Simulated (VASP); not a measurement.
## Cr: single point with PBEsol

Crystal: Cr.

```
Cr
1.0
    -0.39875    1.66377    1.66377
     1.66377   -0.39875    1.66377
     1.66377    1.66377   -0.39875
Cr
1
Direct
  0.00000 0.00000 0.00000
```

This cell differs from its parent crystal: ratio of the length along [111] to the lengths across it x 0.71, volume and fractional coordinates fixed.

| Property | Result |
| --- | --- |
| Program | VASP 6.6.1 |
| Task | single point |
| Functional | PBEsol |
| Potentials or basis | VASP PAW PBE potentials, release 64 (Cr_pv) |
| Cutoff | 520 eV |
| k mesh | 24 × 24 × 24 |
| Occupations | gaussian, width 0.15 eV |
| Spin | no spin polarisation |
| Dipole correction | no |
| Further INCAR settings | ALGO = Fast; EDIFF = 1e-07; NBANDS = 12 |

| Property | Result |
| --- | --- |
| Pressure | -13.8 GPa |
| Band gap on the k mesh | zero (band 6 reaches 11.31 eV, above the bottom of band 7 at 9.37 eV) |

Stress tensor (GPa, compression positive):
```
-13.84  10.32  10.32
 10.32 -13.84  10.32
 10.32  10.32 -13.84
```

Levels at points of the mesh, in eV from the Fermi level:
| k point | band 2 | band 3 | band 4 | band 5 | band 6 | band 7 | band 8 | band 9 | band 10 | band 11 |
| --- | --- | --- | --- | --- | --- | --- | --- | --- | --- | --- |
| (0.00, 0.00, 0.00) | -42.59 | -42.37 | -7.58 | -2.43 | -2.43 | 1.60 | 1.68 | 1.68 | 7.30 | 18.44 |
| (0.50, 0.00, 0.00) | -42.55 | -42.42 | -3.78 | -2.23 | -0.45 | 0.93 | 1.49 | 1.68 | 7.29 | 7.67 |
| (0.50, 0.50, 0.00) | -43.13 | -42.47 | -4.40 | -2.90 | 1.40 | 1.65 | 3.30 | 3.89 | 7.30 | 9.94 |
| (0.50, 0.50, 0.50) | -43.00 | -43.00 | -4.06 | -1.92 | -1.92 | 3.18 | 3.18 | 5.45 | 7.30 | 13.30 |

Wall time 82 s on 1 thread of AMD EPYC 9R45 96-Core Processor (Zen 5), with other jobs on the host, peak memory 0.25 GiB.

Caveat: the PAW data sets were made with another functional, which shifts forces and pressure a little; the run has no spin polarisation. Spin polarisation is off, so any magnetic state and its effect on volume and gap are missing.
